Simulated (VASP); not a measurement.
# Ti36H (a cell with a defect) in VASP: a series of runs

Ti36H (a cell with a defect) is run at these levels: PBE; tasks: single point.

Program: VASP 6.6.1. These are calculated values, not measurements. Logs are shortened: lines on timing, memory, paths and dates and some standing lists are left out, and cuts for length are marked.

## 1. The cell of the first run

The cell holds a defect, 37 atoms: a = 8.818 Å, b = 8.818 Å, c = 9.297 Å, α = 90.00°, β = 90.00°, γ = 120.00°.

## 2. Single point, PBE

INCAR reads:

```
ALGO = Normal ; EDIFF = 1E-6
ENCUT = 520 ; GGA = PE
ISIF = 2 ; ISMEAR = 1
LASPH = True ; LCHARG = False
LREAL = Auto ; LUSENCCL = False
LWAVE = False ; NBANDS = 240
NELM = 100 ; PREC = Accurate
SIGMA = 0.1
```

KPOINTS reads:

```
k-points
0
Gamma
  2 2 2
```

POSCAR reads:

```
Ti36H
1.0
    8.8180724700      0.0000000900      0.0000000000
   -4.4090363100      7.6366747300      0.0000000000
    0.0000000000      0.0000000000      9.2970418600
Ti H
36 1
Direct
    0.1085990020      0.2206917343      0.1234401240
    0.2199406314      0.1067209236      0.3741228718
    0.1023667620      0.2170260027      0.6290800975
    0.2233432272      0.1107497713      0.8760140185
    0.1113182629      0.5571053031      0.1242530708
    0.2191149957      0.4461636904      0.3728724741
    0.1105843219      0.5547878023      0.6262005795
    0.2228883025      0.4450392481      0.8752460323
    0.1113961829      0.8871416198      0.1246920276
    0.2226887820      0.7777783119      0.3757347824
    0.1110204109      0.8884712561      0.6267795808
    0.2226509851      0.7775695823      0.8744719151
    0.4464105927      0.2218913362      0.1242263956
    0.5567065379      0.1087468014      0.3747158561
    0.4478479551      0.2170212846      0.6271594866
    0.5565394447      0.1104745167      0.8769165637
    0.4458961754      0.5563473776      0.1235130504
    0.5640666829      0.4481189877      0.3729643313
    0.4468100457      0.5605552300      0.6258631603
    0.5556257598      0.4438457928      0.8742916427
    0.4441066919      0.8880886249      0.1259267214
    0.5564833939      0.7796347442      0.3741747163
    0.4466246789      0.8888263806      0.6282195012
    0.5564354499      0.7774758203      0.8765798974
    0.7782906485      0.2217074826      0.1271047305
    0.8872891981      0.1098275034      0.3756275440
    0.7765303746      0.2204484268      0.6273516983
    0.8860925922      0.1089704550      0.8765257942
    0.7798487597      0.5564508219      0.1232705002
    0.8895650942      0.4453427755      0.3748620317
    0.7797501045      0.5559244147      0.6271423844
    0.8894258031      0.4428757332      0.8753917776
    0.7782412011      0.8888983975      0.1270735378
    0.8899581195      0.7769723250      0.3751686883
    0.7760399709      0.8877571940      0.6272340265
    0.8895716256      0.7791838896      0.8753780098
    0.3364112085      0.3354897335      0.4384392435
```

Potentials or basis: VASP PAW PBE potentials, release 64 (Ti_sv, H).

Launch:

```sh
> cat potpaw_PBE.64/Ti_sv/POTCAR potpaw_PBE.64/H/POTCAR > POTCAR
> mpirun -np 1 vasp_std > vasp.out
```

OUTCAR:

```text
EDIFF = 1E-6
   ENCUT = 520
   GGA = PE
   ISIF = 2
   ISMEAR = 1
   LASPH = True
   LREAL = Auto
   NELM = 100
   PREC = Accurate

 ion  position               nearest neighbor table
   1  0.109  0.221  0.123-  28 2.86   4 2.87   8 2.87   6 2.89  26 2.89   2 2.90  25 2.92  33 2.92

   2  0.220  0.107  0.374-  37 1.85   9 2.86  11 2.88  13 2.90   1 2.90  34 2.91  10 2.91
   3  0.102  0.217  0.629-  28 2.83  26 2.87   8 2.88   4 2.88  27 2.89  35 2.89
   4  0.223  0.111  0.876-  13 2.87   1 2.87  11 2.87   9 2.87   3 2.88  15 2.88
   5  0.111  0.557  0.124-   6 2.85  32 2.87  12 2.87   8 2.88  30 2.88  10 2.88   9 2.91  29 2.92

   6  0.219  0.446  0.373-  37 1.84   5 2.85   7 2.88   1 2.89  17 2.89  30 2.90  10 2.91
   7  0.111  0.555  0.626-  32 2.87  12 2.87   8 2.87   6 2.88  30 2.88  10 2.88
   8  0.223  0.445  0.875-  17 2.87   7 2.87   1 2.87   3 2.88   5 2.88  19 2.88
   9  0.111  0.887  0.125-   2 2.86  36 2.87  12 2.87   4 2.87  34 2.88  10 2.88   5 2.91  29 2.92

  10  0.223  0.778  0.376-  21 2.87   9 2.88   5 2.88   7 2.88  11 2.89  23 2.90   6 2.91   2 2.91

  11  0.111  0.888  0.627-  12 2.86  36 2.86   4 2.87   2 2.88  34 2.88  10 2.89
  12  0.223  0.778  0.874-  23 2.86  11 2.86   7 2.87   5 2.87   9 2.87  21 2.89
  13  0.446  0.222  0.124-  16 2.85   4 2.87  20 2.88  18 2.89  14 2.89   2 2.90
  14  0.557  0.109  0.375-  25 2.86  21 2.86  15 2.87  27 2.89  13 2.89  23 2.89  22 2.90  26 2.91
[... 20 lines left out ...]
  29  0.780  0.556  0.123-  18 2.85  36 2.86  32 2.87  20 2.88  30 2.88  34 2.88   9 2.92   5 2.92

  30  0.890  0.445  0.375-  25 2.87   5 2.88   7 2.88  18 2.88  29 2.88  31 2.89   6 2.90  27 2.91

  31  0.780  0.556  0.627-  20 2.87  32 2.87  36 2.87  18 2.88  30 2.89  34 2.89
  32  0.889  0.443  0.875-  27 2.86  29 2.87   7 2.87  31 2.87   5 2.87  25 2.89
  33  0.778  0.889  0.127-  22 2.85  26 2.86  34 2.87  28 2.87  24 2.88  36 2.89   1 2.92
  34  0.890  0.777  0.375-  33 2.87   9 2.88  29 2.88  11 2.88  18 2.89  31 2.89  35 2.90   2 2.91

  35  0.776  0.888  0.627-  24 2.86  36 2.86  28 2.87  22 2.89  26 2.89   3 2.89  19 2.89  34 2.90
                            23 2.91
  36  0.890  0.779  0.875-  35 2.86  11 2.86  29 2.86  31 2.87   9 2.87  33 2.89
  37  0.336  0.335  0.438-  18 1.84   6 1.84   2 1.85

  LATTYP: Found a hexagonal cell.
 ALAT       =     8.8180724700
 C/A-ratio  =     1.0543167899

  Lattice vectors:

 A1 = (   8.8180724700,   0.0000000900,   0.0000000000)
 A2 = (  -4.4090363100,   7.6366747300,   0.0000000000)
 A3 = (   0.0000000000,   0.0000000000,   9.2970418600)

Analysis of symmetry for initial positions (statically):
=====================================================================
 Subroutine PRICEL returns:
 Original cell was already a primitive cell.

 Routine SETGRP: Setting up the symmetry group for a
 hexagonal supercell.

 Subroutine GETGRP returns: Found  1 space group operations
 (whereof  1 operations were pure point group operations)
 out of a pool of 24 trial point group operations.

The static configuration has the point symmetry C_1 .

Analysis of symmetry for dynamics (positions and initial velocities):
=====================================================================
 Subroutine PRICEL returns:
 Original cell was already a primitive cell.

 Routine SETGRP: Setting up the symmetry group for a
 hexagonal supercell.

 Subroutine GETGRP returns: Found  1 space group operations
 (whereof  1 operations were pure point group operations)
 out of a pool of 24 trial point group operations.

The dynamic configuration has the point symmetry C_1 .

 Subroutine INISYM returns: Found  1 space group operations
 (whereof  1 operations are pure point group operations),
 and found     1 'primitive' translations

----------------------------------------------------------------------------------------

                                     Primitive cell

  volume of cell :     626.0698

  direct lattice vectors                    reciprocal lattice vectors
     8.818072470  0.000000090  0.000000000     0.113403467  0.065473524 -0.000000000
    -4.409036310  7.636674730  0.000000000    -0.000000001  0.130947046  0.000000000
     0.000000000  0.000000000  9.297041860     0.000000000 -0.000000000  0.107561095

  length of vectors
     8.818072470  8.818072472  9.297041860     0.130947046  0.130947046  0.107561095

  position of ions in fractional coordinates (direct lattice)
     0.108599002  0.220691734  0.123440124
     0.219940631  0.106720924  0.374122872
     0.102366762  0.217026003  0.629080098
     0.223343227  0.110749771  0.876014019
     0.111318263  0.557105303  0.124253071
     0.219114996  0.446163690  0.372872474
[... 29 lines left out ...]
     0.889571626  0.779183890  0.875378010
     0.336411209  0.335489733  0.438439243

  ion indices of the primitive-cell ions
   primitive index   ion index
                 1           1
                 2           2
[... 52 lines left out ...]
 SYSTEM =  unknown system
   PREC   = accura    normal or accurate (medium, high low for compatibility)
   ISTART =      0    job   : 0-new  1-cont  2-samecut
   ICHARG =      2    charge: 1-file 2-atom 10-const
   ISPIN  =      1    spin polarized calculation?
   LNONCOLLINEAR =      F non collinear calculations
   LSORBIT =      F    spin-orbit coupling
   LASPH  =      T    aspherical Exc in radial PAW
   ENCUT  =  520.0 eV  38.22 Ry    6.18 a.u.  16.40 16.40 17.29*2*pi/ulx,y,z
   NELM   =    100;   NELMIN=  2; NELMDL= -5     # of ELM steps
   EDIFF  = 0.1E-05   stopping-criterion for ELM
   LREAL  =      T    real-space projection
   EDIFFG = 0.1E-04   stopping-criterion for IOM
   NSW    =      0    number of steps for IOM
   IBRION =     -1    ionic relax: 0-MD 1-quasi-New 2-CG
   NFREE  =      0    steps in history (QN), initial steepest desc. (CG)
   ISIF   =      2    stress and relaxation
   ISYM   =      2    0-nonsym 1-usesym 2-fastsym
   POTIM  = 0.5000    time-step for ionic-motion
   TEBEG  =    0.0;   TEEND  =   0.0 temperature during run
   PSTRESS=    0.0 pullay stress
   NELECT =     433.0000    total number of electrons
   NUPDOWN=      -1.0000    fix difference up-down
   EMIN   =  10.00;   EMAX   =-10.00  energy-range for DOS
   EFERMI =   0.00;   METHOD = LEGACY
   ISMEAR =     1;   SIGMA  =   0.10  broadening in eV -4-tet -1-fermi 0-gaus
   EFERMI_NEDOS =   21; number of points for ismear=-14 and -15
   IALGO  =     38    algorithm
   IMIX   =      4    mixing-type and parameters
     AMIX     =   0.40;   BMIX     =  1.00
     AMIX_MAG =   1.60;   BMIX_MAG =  1.00
  volume/ion in A,a.u.               =      16.92       114.19
  Fermi-wavevector in a.u.,A,eV,Ry     =   1.447760  2.735870 28.517931  2.096009
  Thomas-Fermi vector in A             =   2.565678
   LORBIT       =      0    0 simple, 1 ext, 2 COOP (PROOUT), +10 PAW based schemes
   GGA     = PE    functional components
   LHFCALC =     F    Hartree Fock is set to
   AEXX    =    0.0000 exact exchange contribution
   IVDW    =     0    specifies the selected vdW correction
   LEPSILON=     F    determine dielectric tensor
   LRPA    =     F    only Hartree local field effects (RPA)
 non-spin polarized calculation
 Methfessel and Paxton  Order N= 1 SIGMA  =   0.10
  energy-cutoff  :      520.00
  volume of cell :      626.07
 maximum number of plane-waves:     16954
 NGX is ok and might be reduce to    70

 number of electron     433.0000040 magnetization

 Free energy of the ion-electron system (eV)
  ---------------------------------------------------
  ext. energy  EPLUGINS =         0.00000000
  ---------------------------------------------------
  free energy    TOTEN  =      -285.22932023 eV

  energy without entropy =     -285.24145736  energy(sigma->0) =     -285.23336594

 E-fermi :   8.4137     XC(G=0): -11.5070

 val. band max:        8.4049514376   @ k =   0.5000   0.0000   0.5000
 cond. band min:       8.4203411047   @ k =   0.0000   0.5000   0.0000
 fundamental gap:      0.0153896671
 Fermi energy:         8.4137004133

 k-point     1 :       0.0000    0.0000    0.0000
  band No.  band energies     occupation
      1     -48.5060      2.00000
      2     -48.4532      2.00000
      3     -48.4434      2.00000
      4     -48.4367      2.00000
      5     -48.4295      2.00000
      6     -48.4246      2.00000
[... 1837 lines left out ...]
    227       8.6982     -0.00043
    228       8.7256     -0.00009
 [bands above 228 left out]

------------------------ aborting loop because EDIFF is reached ----------------------------------------

  FORCE on cell =-STRESS in cart. coord.  units (eV):
  Direction    XX          YY          ZZ          XY          YZ          ZX
  --------------------------------------------------------------------------------------
  -------------------------------------------------------------------------------------
  Total       -0.0969742     -0.6952174      3.5252548      0.1936001     -0.3135217     -0.1485122
  in kB       -0.2481670     -1.7791332      9.0214917      0.4954426     -0.8023343     -0.3800581
  external PRESSURE =       2.3313972 kB  Pullay stress =       0.0000000 kB

 VOLUME and BASIS-vectors are now :
 -----------------------------------------------------------------------------
  energy-cutoff  :      520.00
  volume of cell :      626.07
      direct lattice vectors                 reciprocal lattice vectors
     8.818072470  0.000000090  0.000000000     0.113403467  0.065473524 -0.000000000
    -4.409036310  7.636674730  0.000000000    -0.000000001  0.130947046  0.000000000
     0.000000000  0.000000000  9.297041860     0.000000000 -0.000000000  0.107561095

 POSITION                                       TOTAL-FORCE (eV/Angst)
 -----------------------------------------------------------------------------------
     -0.01540      1.68535      1.14763         0.024655      0.013056      0.012031
      1.46892      0.81499      3.47824        -0.006647     -0.033959     -0.050621
     -0.05420      1.65736      5.84858        -0.033750     -0.004597     -0.034671
      1.48116      0.84576      8.14434         0.006028      0.007043     -0.026791
     -1.47469      4.25443      1.15519         0.006073      0.003496     -0.025305
     -0.03498      3.40721      3.46661        -0.016909      0.004993     -0.046461
[... 29 lines left out ...]
      4.40886      5.95037      8.13843         0.008684     -0.015608     -0.027496
      1.48731      2.56203      4.07619         0.007478      0.029212      0.746767
 -----------------------------------------------------------------------------------
    total drift:                               -0.021756     -0.035978     -0.041986

  FREE ENERGIE OF THE ION-ELECTRON SYSTEM (eV)
  ---------------------------------------------------
  free  energy   TOTEN  =      -285.2293202322 eV

  energy  without entropy=     -285.2414573557  energy(sigma->0) =     -285.23336594
```

Run time: 6.1 min. Hardware: 1 × NVIDIA H100 80GB with 1 thread of AMD EPYC 7R13 (Zen 3), shared host; peak memory 2 GiB.

What came out:

| Item | Value |
| --- | --- |
| Free energy | -285.2293 eV |
| Pressure | 0.2 GPa |
| Largest force | 0.747 eV/Å |
| Band gap on the k mesh | zero (an odd number of electrons rules out a gap without spin polarisation) |

Forces on the atoms (eV/Å):
```
Ti   0.025  0.013  0.012
Ti  -0.007 -0.034 -0.051
Ti  -0.034 -0.005 -0.035
Ti   0.006  0.007 -0.027
Ti   0.006  0.003 -0.025
Ti  -0.017  0.005 -0.046
Ti   0.001 -0.002 -0.029
Ti   0.009 -0.006 -0.029
Ti   0.005  0.001 -0.009
Ti   0.000  0.002 -0.025
Ti   0.001  0.009 -0.028
Ti  -0.012 -0.003 -0.032
Ti  -0.028 -0.002 -0.001
Ti  -0.004  0.006 -0.024
Ti   0.024 -0.019 -0.036
Ti  -0.002  0.010 -0.013
Ti  -0.004 -0.023  0.014
Ti   0.014 -0.002 -0.054
Ti  -0.002  0.026 -0.048
Ti  -0.007  0.002 -0.027
Ti  -0.008  0.005 -0.007
Ti  -0.001  0.013 -0.033
Ti   0.003 -0.002  0.003
Ti   0.002 -0.019 -0.020
Ti   0.002  0.011  0.005
Ti  -0.003  0.005 -0.028
Ti  -0.005 -0.018  0.006
Ti  -0.002  0.013 -0.009
Ti   0.013  0.001 -0.013
Ti  -0.001 -0.004 -0.026
Ti   0.007  0.000 -0.022
Ti   0.007 -0.001 -0.032
Ti   0.003  0.002 -0.010
Ti  -0.001 -0.006 -0.025
Ti  -0.007 -0.002  0.008
Ti   0.009 -0.016 -0.027
H    0.007  0.029  0.747
```

Levels at points of the mesh, in eV from the Fermi level:
```csv
k point,band 215,band 216,band 217,band 218,band 219,band 220
"(0.00, 0.00, 0.00)",-0.28,-0.28,-0.02,0.04,0.12,0.14
"(0.50, 0.00, 0.00)",-0.17,-0.12,-0.03,0.02,0.05,0.06
"(0.00, 0.50, 0.00)",-0.18,-0.12,-0.03,0.01,0.04,0.06
"(0.50, 0.50, 0.00)",-0.18,-0.12,-0.03,0.01,0.04,0.06
"(0.00, 0.00, 0.50)",-0.06,-0.05,-0.05,-0.03,-0.03,-0.03
"(0.50, 0.00, 0.50)",-0.01,0.03,0.08,0.10,0.10,0.13
"(0.00, 0.50, 0.50)",-0.01,0.03,0.09,0.11,0.12,0.13
"(0.50, 0.50, 0.50)",-0.01,0.03,0.08,0.10,0.12,0.13
```

Caveat: the k points lie up to 0.41 Å⁻¹ apart, too coarse for converged energies and pressures of a metal.

## 3. Single point, PBE

INCAR reads:

```
SYSTEM = Ti36H
  PREC = Accurate
  ENCUT = 520
  EDIFF = 1E-7
  ISMEAR = 1
  SIGMA = 0.1
  LREAL = Auto
  LASPH = .TRUE.
  NELM = 60
  ALGO = Normal
  ISIF = 2
  LWAVE = .FALSE.
  LCHARG = .TRUE.
  GGA = PE
  LELF = .TRUE.
  LVHAR = .TRUE.
  NBANDS = 240
  LUSENCCL = .FALSE.
```

KPOINTS reads:

```
regular mesh
0
G
  2 2 2
  0 0 0
```

POSCAR reads:

```
Ti36H
1.0
    8.8180724700      0.0000000900      0.0000000000
   -4.4090363100      7.6366747300      0.0000000000
    0.0000000000      0.0000000000      9.2970418600
Ti H
36 1
Direct
    0.1005278946      0.2166378757      0.1219482516
    0.2200962345      0.1070520887      0.3760198193
    0.1103077955      0.2211619651      0.6277878585
    0.2233704579      0.1107872222      0.8762688307
    0.1117784370      0.5563280014      0.1249724394
    0.2190083096      0.4461530837      0.3780619742
    0.1102721498      0.5556524456      0.6269582398
    0.2229980895      0.4451553981      0.8763595047
    0.1114681344      0.8875343300      0.1244130141
    0.2227205257      0.7778238815      0.3765226674
    0.1110977597      0.8884095801      0.6263440660
    0.2226550509      0.7776895298      0.8754508286
    0.4493045935      0.2188288776      0.1241492743
    0.5566703284      0.1087496822      0.3762771054
    0.4453577547      0.2202991511      0.6271578732
    0.5565212620      0.1103596761      0.8746881129
    0.4470444021      0.5587735645      0.1258193754
    0.5643055537      0.4482000439      0.3800122720
    0.4455875103      0.5576368132      0.6278551918
    0.5556536285      0.4439570978      0.8757811487
    0.4451782244      0.8884201828      0.1230454823
    0.5564924064      0.7796736355      0.3763301330
    0.4456307504      0.8884860492      0.6253105114
    0.5562524192      0.7773057201      0.8757243565
    0.7768145549      0.2193284367      0.1239944939
    0.8872953544      0.1098212180      0.3766538919
    0.7779468202      0.2228689829      0.6241959633
    0.8860063313      0.1089464917      0.8735053711
    0.7784251155      0.5556876625      0.1244513058
    0.8896215844      0.4454310338      0.3756427101
    0.7815577127      0.5569869191      0.6283981602
    0.8894037301      0.4428678763      0.8768782719
    0.7770241862      0.8891003179      0.1240566642
    0.8899661474      0.7770498456      0.3759135489
    0.7771305450      0.8874012800      0.6243030942
    0.8896634775      0.7792650768      0.8763059393
    0.3376812371      0.3366251753      0.3131178760
```

Potentials or basis: VASP PAW PBE potentials, release 64 (Ti_sv, H).

Launch:

```sh
> cat potpaw_PBE.64/Ti_sv/POTCAR potpaw_PBE.64/H/POTCAR > POTCAR
> mpirun -np 1 vasp_std > vasp.out
```

Run time: 9 min. Hardware: 1 × NVIDIA H100 80GB with 1 thread of AMD EPYC 7R13 (Zen 3), shared host; peak memory 2 GiB.

It converged, with:

* Free energy: -285.2290 eV
* Pressure: 0.2 GPa
* Largest force: 0.748 eV/Å
* Band gap on the k mesh: zero (an odd number of electrons rules out a gap without spin polarisation)

Forces on the atoms (eV/Å):
```
Ti  -0.043 -0.033  0.027
Ti  -0.006 -0.025  0.041
Ti   0.036  0.017 -0.009
Ti   0.005  0.007  0.025
Ti   0.011 -0.005  0.021
Ti  -0.013  0.007  0.048
Ti  -0.004 -0.002  0.023
Ti   0.004 -0.003  0.024
Ti   0.001  0.002  0.029
Ti   0.003  0.003  0.023
Ti  -0.001  0.009  0.010
Ti  -0.014  0.001  0.026
Ti   0.024 -0.017  0.040
Ti  -0.005  0.007  0.021
Ti  -0.023  0.010 -0.010
Ti  -0.007  0.010  0.009
Ti   0.001  0.019  0.049
Ti   0.010  0.002  0.069
Ti   0.014 -0.014 -0.004
Ti  -0.002 -0.006  0.030
Ti  -0.002 -0.009  0.002
Ti  -0.006  0.008  0.021
Ti   0.000  0.002  0.010
Ti   0.007 -0.020  0.008
Ti  -0.005 -0.018  0.006
Ti   0.001  0.005  0.026
Ti   0.002  0.010  0.006
Ti  -0.006  0.006  0.004
Ti  -0.004  0.004  0.030
Ti  -0.006  0.000  0.023
Ti   0.018  0.008  0.026
Ti   0.001  0.001  0.030
Ti  -0.009 -0.002  0.003
Ti  -0.003 -0.004  0.015
Ti  -0.002 -0.010  0.010
Ti   0.009 -0.012  0.033
H    0.015  0.041 -0.747
```

Stress tensor (GPa, compression positive):
```
-0.03  0.06  0.08
 0.06 -0.20  0.14
 0.08  0.14  0.88
```

Levels at points of the mesh, in eV from the Fermi level:
| k point | band 214 | band 215 | band 216 | band 217 | band 218 | band 219 | band 220 | band 221 |
| --- | --- | --- | --- | --- | --- | --- | --- | --- |
| (0.00, 0.00, 0.00) | -0.29 | -0.28 | -0.28 | -0.02 | 0.04 | 0.11 | 0.14 | 0.16 |
| (0.50, 0.00, 0.00) | -0.32 | -0.16 | -0.12 | -0.03 | 0.02 | 0.05 | 0.06 | 0.07 |
| (0.00, 0.50, 0.00) | -0.32 | -0.19 | -0.12 | -0.03 | 0.00 | 0.04 | 0.06 | 0.07 |
| (0.50, 0.50, 0.00) | -0.32 | -0.18 | -0.12 | -0.03 | 0.01 | 0.05 | 0.06 | 0.07 |
| (0.00, 0.00, 0.50) | -0.08 | -0.06 | -0.05 | -0.05 | -0.04 | -0.03 | -0.02 | -0.02 |
| (0.50, 0.00, 0.50) | -0.05 | -0.01 | 0.03 | 0.08 | 0.10 | 0.11 | 0.12 | 0.13 |
| (0.00, 0.50, 0.50) | -0.04 | -0.02 | 0.03 | 0.08 | 0.10 | 0.12 | 0.13 | 0.14 |
| (0.50, 0.50, 0.50) | -0.05 | -0.01 | 0.03 | 0.08 | 0.09 | 0.12 | 0.13 | 0.14 |

Caveat: the k points lie up to 0.41 Å⁻¹ apart, too coarse for converged energies and pressures of a metal.
